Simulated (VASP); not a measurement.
Runs of VASP 6.6.1 on Ir. The structure is that of space group P6_3/mmc (No. 194), or close to it. The cells are those of the table. This isn't the form of Ir at room conditions, which is fcc.

```tsv
level	potentials or basis	cell	k mesh	cutoff (eV)	grid for exact exchange (PRECFOCK)	share of exact exchange	screening parameter	gap on the mesh (eV)	pressure (GPa)
PBE	VASP PAW PBE potentials, release 64 (Ir)	a = 2.724, b = 2.724, c = 4.552 Å, angles 90.0, 90.0, 120.0°, 2 atoms	11 × 11 × 6	500	-	-	-	none	-0.7
PBE	VASP PAW PBE potentials, release 64 (Ir)	a = 2.808, b = 2.808, c = 4.284 Å, angles 90.0, 90.0, 120.0°, 2 atoms	11 × 11 × 6	500	-	-	-	none	0.9
PBE0	VASP PAW PBE potentials, release 64 (Ir_sv_GW)	a = 2.788, b = 2.788, c = 4.521 Å, angles 90.0, 90.0, 120.0°, 2 atoms	6 × 6 × 4	420	Normal	0.25	-	none	-27.9
HSE06	VASP PAW PBE potentials, release 64 (Ir)	a = 2.733, b = 2.733, c = 4.432 Å, angles 90.0, 90.0, 120.0°, 2 atoms	6 × 6 × 4	520	Normal	0.25	0.2079 1/Å	none	(b)
PBE	VASP PAW PBE potentials, release 64 (Ir)	a = 2.698, b = 2.698, c = 4.641 Å, angles 90.0, 90.0, 120.0°, 2 atoms	11 × 11 × 6	500	-	-	-	none	0.4
HSE06	VASP PAW PBE potentials, release 64 (Ir)	a = 2.751, b = 2.751, c = 4.462 Å, angles 90.0, 90.0, 120.0°, 2 atoms	6 × 6 × 4	520	Normal	0.25	0.2079 1/Å	none	(a)
PBE	VASP PAW PBE potentials, release 64 (Ir)	a = 2.779, b = 2.779, c = 4.373 Å, angles 90.0, 90.0, 120.0°, 2 atoms	11 × 11 × 6	500	-	-	-	none	-0.3
```

Alike in all rows: task single point; no spin polarisation; smearing fermi-dirac 0.05 eV.

Q: Estimate the missing entries.

A: (a) -12.8; (b) -5.9.

Caveats: some runs use coarse meshes; spin-orbit coupling is left out, which moves the levels of the heavy elements; the PAW data sets were made with another functional, which shifts forces and pressure a little (at least some runs); the stress differs along the axes, from -7 to 3 GPa (at least some runs); the stress differs along the axes, from -5 to 13 GPa (at least some runs); the stress differs along the axes, from -12 to 7 GPa (at least some runs); the stress differs along the axes, from -3 to 6 GPa (at least some runs).

A k mesh can miss the band edges, and the runs leave out spin-orbit coupling on Ir.

A gap of «none» marks levels without a gap at the run's occupations.

The runs don't all hold the same shells in valence.

Wall time of the runs with 2 atoms in the input: PBE single point (4 runs), 32 to 38 s each on one MPI rank of Intel Xeon 8259CL; HSE06 single point (2 runs), 23 to 24 min each on one MPI rank of Intel Xeon Platinum 8488C (Sapphire Rapids); PBE0 single point, 40 min on one MPI rank of Intel Xeon Platinum 8488C (Sapphire Rapids). Launch command: `mpirun -np 1 vasp_std > vasp.out`. This isn't a like-for-like benchmark. The hosts were shared with other jobs, which can slow a run.
